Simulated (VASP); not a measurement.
Write the native input for VASP 6.6.1 that does the following.

- Task: single point
- Functional: PBE
- Dispersion: D3(BJ)
- Potentials or basis: VASP PAW PBE potentials, release 64 (Cl, H)
- Cutoff: 400 eV
- k mesh: 1 × 1 × 1
- Occupations: fermi-dirac, width 0.05 eV
- Spin: no spin polarisation
- Dipole correction: no
- Further INCAR settings: ALGO = Normal; EDIFF = 1e-06; NBANDS = 46

The structure of HCl lies in POSCAR:

```
HCl
1.0
    7.4168600000      0.0000000000      0.0000000000
    0.0000000000      7.4168600000      0.0000000000
    0.0000000000      0.0000000000      7.4168600000
Cl H
8 8
Direct
    0.1781481651      0.3196770601      0.5117664349
    0.4717360177     -0.0452752243      0.8295559037
    1.0479906591      0.8217763312      0.6486437657
    0.8683728694      0.3885606577      0.9165064461
    0.6078313464      0.1762740567      0.2723659338
    0.3378923156      0.5957372797      0.1365132954
    0.0814495622      0.9932370302      0.1273449951
    0.5749063620      0.6107436301      0.5443408666
    0.1855637022      0.4433547350      0.3803900842
    0.4723697090      0.0605242650      0.9666489593
    0.8780535159      0.7854536826      0.6458258616
    0.9972414202      0.3615815857      0.8133900330
    0.4535342450      0.2188662048      0.3552851207
    0.2235717002      0.7225025145      0.1012827531
    0.0655937958      1.0241530783     -0.0496032014
    0.5728434944      0.4471568831      0.6157322641
```

These files were run (other wordings do the same):

INCAR

```
  ALGO = Normal
  EDIFF = 1E-6
  ENCUT = 400
  GGA = PE
  GGA_COMPAT = False
  ISIF = 2
  ISMEAR = -1
  IVDW = 12
  LASPH = True
  LCHARG = False
  LREAL = False
  LWAVE = False
  NBANDS = 46
  NELM = 120
  PREC = Accurate
  SIGMA = 0.05
```

KPOINTS

```
k-points
0
Gamma
  1 1 1
```

Potentials or basis: VASP PAW PBE potentials, release 64 (Cl, H).

Run with:

```console
$ cat potpaw_PBE.64/Cl/POTCAR potpaw_PBE.64/H/POTCAR > POTCAR
$ mpirun -np 1 vasp_gam > vasp.out
```

Results of the run:

* Pressure: -0.5 GPa
* Largest force: 1.691 eV/Å
* Dispersion energy per atom: -0.062 eV

Caveat: the k points lie up to 0.85 Å⁻¹ apart, too coarse for converged energies, forces and pressures.

Wall time 12 s on 1 thread of Intel Xeon 8481C, with other jobs on the host, peak memory 0.3 GiB.
